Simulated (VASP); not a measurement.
Here is a VASP 6.6.1 calculation.

File INCAR:

```
SYSTEM = Ni
  ALGO = Normal
  EDIFF = 1E-6
  ENCUT = 520
  GGA = PE
  ISIF = 2
  ISMEAR = -1
  LASPH = .True.
  LCHARG = .True.
  LELF = .True.
  LREAL = .False.
  LVHAR = .True.
  LWAVE = .False.
  NBANDS = 17
  NELM = 100
  PREC = Accurate
  SIGMA = 0.1
```

KPOINTS

```
k-points
0
Gamma
  17 17 16
  0 0 0
```

Contents of POSCAR:

```
Ni
1.0
   -3.0233416188      3.0237016917      1.2487141387
    3.0237016917     -3.0233416188      1.2487141387
    1.5741370517      1.5741370517     -1.2480546646
Ni
2
Direct
    0.0000238181      0.9999761819      0.0000000000
    0.7499761819      0.2500238181      0.5000000000
```

Potentials or basis: VASP PAW PBE potentials, release 64 (Ni).

Run with:

```sh
$ cat potpaw_PBE.64/Ni/POTCAR > POTCAR
$ mpirun -np 1 vasp_std > vasp.out
```

Predict the band gap on the k mesh.

zero (bands 10 and 11 overlap by 0.64 eV).

Estimate the pressure.

-12.2 GPa.

Stress tensor (GPa, compression positive):
```
-12.33  -0.09  -0.02
 -0.09 -12.33  -0.02
 -0.02  -0.02 -11.80
```

Caveat: the cell stands under tension; the run has no spin polarisation. Spin polarisation is off, so any magnetic state and its effect on volume and gap are missing.

The PBE single point behind this (2 atoms in its input) took 6.7 min of wall time on one MPI rank of AMD EPYC 9R14 (Zen 4). The host was shared with other jobs, which can slow a run.
